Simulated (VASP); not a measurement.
# Al6N in VASP: further runs, part 2 of 2

VASP 6.6.1. Earlier steps stand in the parts before.

### Step 4. Single point, PBE

Input file INCAR:

```
PREC     = Accurate       # precision mode
ENCUT    = 520            # plane-wave cutoff, eV
EDIFF    = 1E-6           # SCF threshold, eV
ISMEAR   = 0              # smearing method
SIGMA    = 0.1            # smearing width, eV
LREAL    = F              # projectors in reciprocal space
LASPH    = T              # aspherical terms in the spheres
NELM     = 60             # most SCF steps
ALGO     = Normal         # electronic algorithm
ISIF     = 2              # what is computed and relaxed
LWAVE    = F              # write WAVECAR
LCHARG   = F              # write CHGCAR
LDIPOL   = T            
IDIPOL   = 3            
DIPOL    = 0.5 0.5 0.299
GGA      = PE             # functional
NBANDS   = 36             # bands
```

Input file KPOINTS:

```
regular mesh
0
Gamma
  5 5 1
```

Input file POSCAR:

```
Al6N
1.0
    5.7143028096      0.0000000000      0.0000000000
    0.0000000000      5.7143028096      0.0000000000
    0.0000000000      0.0000000000     22.1750227687
Al N
12 2
Direct
    0.2500000000      0.2500000000      0.1803831293
    0.2500000000      0.7500000000      0.1803831293
    0.7500000000      0.2500000000      0.1803831293
    0.7500000000      0.7500000000      0.1803831293
    0.0000000000      0.0000000000      0.2744094920
    0.0000000000      0.5000000000      0.2744094920
    0.5000000000      0.0000000000      0.2744094920
    0.5000000000      0.5000000000      0.2744094920
    0.2500000000      0.2500000000      0.3686590473
    0.2500000000      0.7500000000      0.3686590473
    0.7500000000      0.2500000000      0.3686590473
    0.7500000000      0.7500000000      0.3686590473
    0.4125002618      0.5000000000      0.4480276242
    0.5874997382      0.5000000000      0.4480276242
```

Potentials or basis: VASP PAW PBE potentials, release 64 (Al, N).

On the command line:

```console
> cat potpaw_PBE.64/Al/POTCAR potpaw_PBE.64/N/POTCAR > POTCAR
> mpirun -np 1 vasp_std > vasp.out
```

OUTCAR:

```text
PREC = Accurate
   ENCUT = 520
   EDIFF = 1E-6
   ISMEAR = 0
   LREAL = F
   LASPH = T
   NELM = 60
   ISIF = 2
   GGA = PE

 ion  position               nearest neighbor table
   1  0.250  0.250  0.180-   2 2.86   3 2.86   2 2.86   3 2.86   7 2.90   8 2.90   5 2.90   6 2.90

   2  0.250  0.750  0.180-   1 2.86   4 2.86   1 2.86   4 2.86   7 2.90   8 2.90   5 2.90   6 2.90

   3  0.750  0.250  0.180-   1 2.86   4 2.86   4 2.86   1 2.86   7 2.90   8 2.90   5 2.90   6 2.90
[... 4 lines left out ...]
                            11 2.91  12 2.91   9 2.91  10 2.91
   6  0.000  0.500  0.274-   5 2.86   8 2.86   5 2.86   8 2.86   1 2.90   2 2.90   3 2.90   4 2.90
                            11 2.91  12 2.91   9 2.91  10 2.91
   7  0.500  0.000  0.274-   5 2.86   8 2.86   8 2.86   5 2.86   1 2.90   2 2.90   3 2.90   4 2.90
                            11 2.91  12 2.91   9 2.91  10 2.91
   8  0.500  0.500  0.274-   6 2.86   7 2.86   7 2.86   6 2.86   1 2.90   2 2.90   3 2.90   4 2.90
                            11 2.91  12 2.91   9 2.91  10 2.91
   9  0.250  0.250  0.369-  13 2.45  11 2.86  10 2.86  10 2.86  11 2.86   6 2.91   7 2.91   8 2.91
                             5 2.91
[... 561 lines left out ...]
  --------------------------------------------------------------------------------------
  -------------------------------------------------------------------------------------
  Total       25.4288666     -4.0062776      4.2595204      0.0000000      0.0000000      0.0000000
  in kB       56.2661254     -8.8646387      9.4249860      0.0000000      0.0000000      0.0000000
  external PRESSURE =      18.9421575 kB  Pullay stress =       0.0000000 kB

 VOLUME and BASIS-vectors are now :
 -----------------------------------------------------------------------------
  energy-cutoff  :      520.00
  volume of cell :      724.09
      direct lattice vectors                 reciprocal lattice vectors
     5.714302810  0.000000000  0.000000000     0.174999476  0.000000000  0.000000000
     0.000000000  5.714302810  0.000000000     0.000000000  0.174999476  0.000000000
     0.000000000  0.000000000 22.175022769     0.000000000  0.000000000  0.045095782

 POSITION                                       TOTAL-FORCE (eV/Angst)
 -----------------------------------------------------------------------------------
      1.42858      1.42858      4.00000        -0.058313     -0.073941      0.004231
      1.42858      4.28573      4.00000        -0.058313      0.073941      0.004231
      4.28573      1.42858      4.00000         0.058313     -0.073941      0.004231
      4.28573      4.28573      4.00000         0.058313      0.073941      0.004231
      0.00000      0.00000      6.08504        -0.000000      0.000000      0.016466
      0.00000      2.85715      6.08504        -0.000000      0.000000     -0.073533
      2.85715      0.00000      6.08504        -0.000000      0.000000     -0.125667
      2.85715      2.85715      6.08504        -0.000000      0.000000      0.231529
      1.42858      1.42858      8.17502        -0.649280     -0.740797     -0.668594
      1.42858      4.28573      8.17502        -0.649280      0.740797     -0.668594
      4.28573      1.42858      8.17502         0.649280     -0.740797     -0.668594
      4.28573      4.28573      8.17502         0.649280      0.740797     -0.668594
      2.35715      2.85715      9.93502       -30.812185      0.000000      1.304329
      3.35715      2.85715      9.93502        30.812185      0.000000      1.304329
 -----------------------------------------------------------------------------------
    total drift:                                0.000000      0.000000     -0.000440

  FREE ENERGIE OF THE ION-ELECTRON SYSTEM (eV)
  ---------------------------------------------------
  free  energy   TOTEN  =       -54.4906425451 eV

  energy  without entropy=      -54.4577085116  energy(sigma->0) =      -54.47417553

 vacuum level on the upper side and lower side of the slab         3.250         3.892
```

stdout:

```text
POSCAR found type information on POSCAR AlN
 POSCAR found :  2 types and      14 ions
 scaLAPACK will be used
 LDA part: xc-table for (Slater+PW92), standard interpolation
 POSCAR, INCAR and KPOINTS ok, starting setup
 FFT: planning ... GRIDC
 FFT: planning ... GRID_SOFT
 FFT: planning ... GRID
 WAVECAR not read
 entering main loop
```

Run time: 8 min. Hardware: 1 thread of Intel Xeon Platinum 8259CL at 2.50GHz (Skylake/Cascade Lake), shared host; peak memory 0.69 GiB.

Results:

```yaml
Free_energy: -54.4906 eV
Largest_force: 30.840 eV/Å
Band_gap_on_the_k_mesh: zero (bands 23 and 24 overlap by 0.57 eV)
```

Forces on the atoms (eV/Å):
```
Al   -0.058  -0.074   0.004
Al   -0.058   0.074   0.004
Al    0.058  -0.074   0.004
Al    0.058   0.074   0.004
Al    0.000   0.000   0.016
Al    0.000   0.000  -0.074
Al    0.000   0.000  -0.126
Al    0.000   0.000   0.232
Al   -0.649  -0.741  -0.669
Al   -0.649   0.741  -0.669
Al    0.649  -0.741  -0.669
Al    0.649   0.741  -0.669
N   -30.812   0.000   1.304
N    30.812   0.000   1.304
```

Caveat: the standard files for N, O and F lose accuracy on very short bonds.

### Step 5. Single point, PBE

INCAR, as its differences from that of step 4:

```diff
@@ -14,3 +14,3 @@
 IDIPOL   = 3            
-DIPOL    = 0.5 0.5 0.299
+DIPOL    = 0.5 0.5 0.305
 GGA      = PE             # functional
```

Input file KPOINTS:

```
Automatic mesh
0
Gamma
  5 5 1
```

POSCAR, as its differences from that of step 4:

```diff
@@ -20,3 +20,3 @@
     0.7500000000      0.7500000000      0.3686590473
-    0.4125002618      0.5000000000      0.4480276242
-    0.5874997382      0.5000000000      0.4480276242
+    0.4125002618      0.5000000000      0.4859080814
+    0.5874997382      0.5000000000      0.4859080814
```

On the command line:

```console
> cat potpaw_PBE.64/Al/POTCAR potpaw_PBE.64/N/POTCAR > POTCAR
> mpirun -np 1 vasp_std > vasp.out
```

Wall time 10 min (1 thread of Intel Xeon Platinum 8259CL at 2.50GHz (Skylake/Cascade Lake), shared host); peak memory 0.68 GiB.

The run converged. Its results:

```yaml
Free_energy: -56.1432 eV
Largest_force: 26.882 eV/Å
Band_gap_on_the_k_mesh: zero (bands 23 and 24 overlap by 0.52 eV)
```

Forces on the atoms (eV/Å):
```
Al   -0.010  -0.016   0.014
Al   -0.010   0.016   0.014
Al    0.010  -0.016   0.014
Al    0.010   0.016   0.014
Al    0.000   0.000   0.023
Al    0.000   0.000  -0.021
Al    0.000   0.000  -0.029
Al    0.000   0.000   0.007
Al   -0.128  -0.161  -0.278
Al   -0.128   0.161  -0.278
Al    0.128  -0.161  -0.278
Al    0.128   0.161  -0.278
N   -26.876   0.000   0.539
N    26.876   0.000   0.539
```

Levels at points of the mesh, in eV from the Fermi level:
```
           k point  band 19  band 20  band 21  band 22  band 23  band 24  band 25  band 26  band 27  band 28
(0.00, 0.00, 0.00)    -1.60    -0.81    -0.79    -0.69    -0.34    -0.02     0.02     0.03     0.06     1.41
```

Caveat: the standard files for N, O and F lose accuracy on very short bonds.

### Step 6. The runs side by side

| cell | gap on the mesh (eV) | largest force (eV/Å) |
| --- | --- | --- |
| as given, atomic positions A | none | 2.90 |
| as given, atomic positions B | none | 40.10 |
| as given, atomic positions C | none | 30.84 |
| as given, atomic positions D | none | 26.88 |

Alike in all rows: task single point; level PBE; potentials or basis VASP PAW PBE potentials, release 64 (Al, N); no spin polarisation; k mesh 5 × 5 × 1; cutoff (eV) 520; smearing gaussian 0.1 eV.

Caveats: the standard files for N, O and F lose accuracy on very short bonds (at least some runs).

Total energies depend on the potentials used, so only differences within one code and one set of settings carry meaning.
